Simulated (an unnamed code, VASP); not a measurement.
## Two plane-wave programs on Rh

```
Rh
1.0
     2.68874    0.00000    0.00000
    -1.34437    2.32851    0.00000
     0.00000    0.00000    4.32902
Rh
2
Direct
  0.66667 0.33333 0.76732
  0.33333 0.66667 0.23268
```

Change from the starting cell: mode 6 (253.4 1/cm) frozen in, largest displacement +0.075 Å.

Alike in both runs: task single point; functional PBEsol; k mesh 24 × 24 × 14; occupations gaussian, width 0.15 eV; no spin polarisation.

|  | VASP | unnamed code |
| --- | --- | --- |
| version | VASP 6.6.1 | unnamed code |
| potentials or method | VASP PAW PBE potentials, release 64 (Rh_pv) | scalar-relativistic, plane waves, PAW |
| plane-wave cutoff (eV) | 520 | 420 |
| valence electrons in the cell | 30 | 34 |

The unnamed code gave:

| Item | Value |
| --- | --- |
| gap on the k mesh at the Fermi level (eV) | none |
| pressure (GPa) | 4.0 |
| traceless stress, the component that is largest in VASP (GPa) | 2.31 |
| rms of the force components (eV/Å) | 1.064 |

Question: What did VASP give for the same quantities?

Answer: gap on the k mesh at the Fermi level (eV): none; pressure (GPa): 3.9; traceless stress, the component that is largest in VASP (GPa): 2.36; rms of the force components (eV/Å): 1.068.

VASP's potentials were made for PBE, not for PBEsol. Atom by atom the forces differ by 0.004 eV/Å (rms over components). A gap of «none» marks a metal or a gap that the smearing closes. VASP's potentials hold 30 valence electrons a cell and the unnamed code's 34, so a difference there can come from the potentials and not from the codes.

Cost of the runs:

|  | VASP | unnamed code |
| --- | --- | --- |
| wall time | not given | 9.6 s |
| run on | 1 core | 2 threads |
| processor | Intel Xeon 6975P-C (Granite Rapids) | Arm Neoverse V2 |
| launch command | `mpirun -np 1 vasp_std > vasp.out` | `dft run input.yaml --threads 2 --pin off --max-ram 5120MiB --backend cpu --events-out ev --progress --plain --runs-dir out` |

Each run was timed once on a shared host, so it is rough. A run may also have computed things that aren't shown. The unnamed code was a development build.
